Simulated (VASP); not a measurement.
The system is La3Y2F.

```
CELL_PARAMETERS angstrom
3.73798 0.00000 0.00000
0.00000 3.73798 0.00000
0.00000 0.00000 12.49536
ATOMIC_POSITIONS crystal
La 0.00000 0.00000 0.00000
La 0.00000 0.00000 0.71455
La 0.00000 0.00000 0.28545
Y 0.50000 0.50000 0.84736
Y 0.50000 0.50000 0.15264
F 0.50000 0.50000 0.50000
```

The cell was generated, and may not be a known phase.

```yaml
Program: VASP 6.6.1
Task: relaxation of cell and atoms
Functional: PBE
Potentials_or_basis: VASP PAW PBE potentials, release 64 (La, Y_sv, F)
Cutoff: 600 eV
k_mesh: 6 × 6 × 2
Occupations: gaussian, width 0.1 eV
Spin: no spin polarisation
```

At the start: pressure 8.1 GPa; volume 29.10 Å³/atom.

Q: How do energy, volume and symmetry change on relaxing?

A: Over 31 steps the energy falls by 586.7 meV/atom and the volume is 30.12 Å³/atom (+3.5 %); space group P4/mmm (No. 123, to 0.1 Å) before and after.

The path:
```csv
step,energy change (eV),largest force (eV/Å),pressure (GPa),volume (Å³)
1,0.0000,2.7849,8.11,174.59
2,-1.5428,1.3015,-0.05,214.46
3,-1.5814,1.0773,-1.11,222.64
4,-1.7584,0.9709,-0.87,217.48
5,-2.0647,0.5381,0.08,202.46
6,-2.0791,0.8238,0.47,197.95
7,-2.2301,0.9146,-0.12,198.40
8,-2.6110,0.8989,-2.02,199.74
9,-2.2822,2.1112,-2.40,202.26
10,-2.7046,0.8161,-2.72,200.29
11,-2.7193,0.7766,-2.93,200.63
12,-2.7701,0.7514,-2.80,198.96
13,-2.8924,0.6643,-2.31,193.97
14,-2.9174,1.3873,-0.40,184.12
15,-2.9520,0.8402,-1.61,189.40
16,-2.9561,0.9417,-1.36,188.05
17,-3.0211,0.8513,-1.16,186.68
18,-3.1845,0.6272,-0.46,182.59
19,-3.3544,0.3440,1.45,174.40
20,-3.3571,0.2982,1.86,172.85
21,-3.4344,0.2349,1.01,177.00
22,-3.4665,0.2307,-0.45,185.13
23,-3.4729,0.1985,-0.05,182.78
24,-3.4792,0.1874,-0.03,182.55
25,-3.4946,0.1466,0.04,181.84
26,-3.5101,0.0943,0.16,180.40
27,-3.5110,0.0850,0.19,180.00
28,-3.5181,0.0568,-0.15,181.54
29,-3.5185,0.0498,-0.23,181.87
30,-3.5196,0.0146,0.17,180.06
31,-3.5201,0.0202,0.03,180.71
```

Final structure:
```yaml
crystal:
  lattice:
    - [3.53279, 0.00000, 0.00000]
    - [0.00000, 3.53279, 0.00000]
    - [0.00000, 0.00000, 14.47921]
  atoms:
    - { symbol: La, position: [0.00000, 0.00000, 0.00000] }
    - { symbol: La, position: [0.00000, 0.00000, 0.62392] }
    - { symbol: La, position: [0.00000, 0.00000, 0.37608] }
    - { symbol: Y, position: [0.50000, 0.50000, 0.81325] }
    - { symbol: Y, position: [0.50000, 0.50000, 0.18675] }
    - { symbol: F, position: [0.50000, 0.50000, 0.50000] }
```

Caveat: a cell axis changed by over 15 % at a fixed basis, so the end point is rough.

The PBE cell relaxation behind this (6 atoms in its input) needed 60 min of wall time on one MPI rank of Intel Xeon 6975P-C (Granite Rapids). The command was `mpirun -np 1 vasp_std > vasp.out`. The host was shared with other jobs.
